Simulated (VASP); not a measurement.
Set up this calculation in VASP 6.6.1, as the native input.

- Task: single point
- Functional: PBE
- Potentials or basis: VASP PAW PBE potentials, release 64 (Pd)
- Cutoff: 520 eV
- k mesh: 19 × 19 × 19
- Occupations: fermi-dirac, width 0.08 eV
- Spin: no spin polarisation
- Dipole correction: no
- k mesh for the DOS: 29 × 29 × 29
- Occupations for the DOS: tetrahedron
- Further INCAR settings: ALGO = Normal; EDIFF = 1e-07; NBANDS = 11

Pd:

```xyz
1
Lattice="0.0000 1.9724 1.9724 1.9724 0.0000 1.9724 1.9724 1.9724 0.0000" Properties=species:S:1:pos:R:3 pbc="T T T"
Pd    0.0000    0.0000    0.0000
```

The input as run:

POSCAR

```
Pd
1.0
    0.0000000000      1.9723536510      1.9723536510
    1.9723536510      0.0000000000      1.9723536510
    1.9723536510      1.9723536510      0.0000000000
Pd
1
Direct
    0.0000000000      0.0000000000      0.0000000000
```

INCAR.step1

```
ALGO = Normal ; EDIFF = 1E-7
ENCUT = 520 ; GGA = PE
ISIF = 2 ; ISMEAR = -1
LASPH = T ; LCHARG = T
LMAXMIX = 4 ; LREAL = F
LWAVE = F ; NBANDS = 11
NELM = 100 ; PREC = Accurate
SIGMA = 0.08
```

KPOINTS.step1

```
k-points
0
Gamma
  19 19 19
```

INCAR.step2

```
ALGO = Normal ; EDIFF = 1E-7
ENCUT = 520 ; GGA = PE
ICHARG = 11 ; ISIF = 2
ISMEAR = -5 ; LASPH = T
LCHARG = F ; LMAXMIX = 4
LORBIT = 10 ; LREAL = F
LWAVE = F ; NBANDS = 11
NEDOS = 1001 ; NELM = 100
PREC = Accurate ; SIGMA = 0.08
```

KPOINTS.step2

```
k-points
0
Gamma
  29 29 29
```

Potentials or basis: VASP PAW PBE potentials, release 64 (Pd).

Run with:

```sh
$ cat potpaw_PBE.64/Pd/POTCAR > POTCAR
$ cp INCAR.step1 INCAR
$ cp KPOINTS.step1 KPOINTS
$ mpirun -np 1 vasp_std > vasp.out
$ cp INCAR.step2 INCAR
$ cp KPOINTS.step2 KPOINTS
$ mpirun -np 1 vasp_std > vasp.out
```

It gave:

```yaml
Valence_electrons_inside_the_program's_atomic_spheres: Pd 9.36
```

It took 68 s on 1 thread of Intel(R) Xeon(R) Platinum 8259CL CPU @ 2.50GHz (Skylake/Cascade Lake), with other jobs on the host, peak memory 0.23 GiB.
